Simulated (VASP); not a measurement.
Be: single point with r2SCAN

Crystal: Be.

```
Be
1.0
    -1.14754    1.14754    1.14754
     1.14754   -1.14754    1.14754
     1.14754    1.14754   -1.14754
Be
1
Direct
  0.00000 0.00000 0.00000
```

This isn't the form of Be at room conditions, which is hcp.

* Program: VASP 6.6.1
* Task: single point
* Functional: r2SCAN
* Potentials or basis: VASP PAW PBE potentials, release 64 (Be)
* Cutoff: 660 eV
* k mesh: 23 × 23 × 23
* Occupations: fermi-dirac, width 0.1 eV
* Spin: collinear spin
* Starting moments: [3.0] μB

```
Pressure                                              : 49.8 GPa
Band gap on the k mesh                                : zero (filled and empty bands overlap)
Net moment                                            : 0.00 μB per cell
Valence electrons inside the program's atomic spheres : Be 1.51
```

Levels at points of the mesh, in eV from the Fermi level:
Spin up:
| k point | band 1 | band 2 | band 3 | band 4 | band 5 |
| --- | --- | --- | --- | --- | --- |
| (0.00, 0.00, 0.00) | -14.83 | 25.82 | 25.82 | 25.82 | 38.10 |
Spin down:
```csv
k point,band 1,band 2,band 3,band 4
"(0.00, 0.00, 0.00)",-14.83,25.82,25.82,25.82
```

Wall time 5.3 min on 1 thread of Intel Xeon 8481C, on a shared host, peak memory 0.16 GiB.

Caveat: the cell stands under pressure; the PAW data sets were made with another functional, which shifts forces and pressure a little.
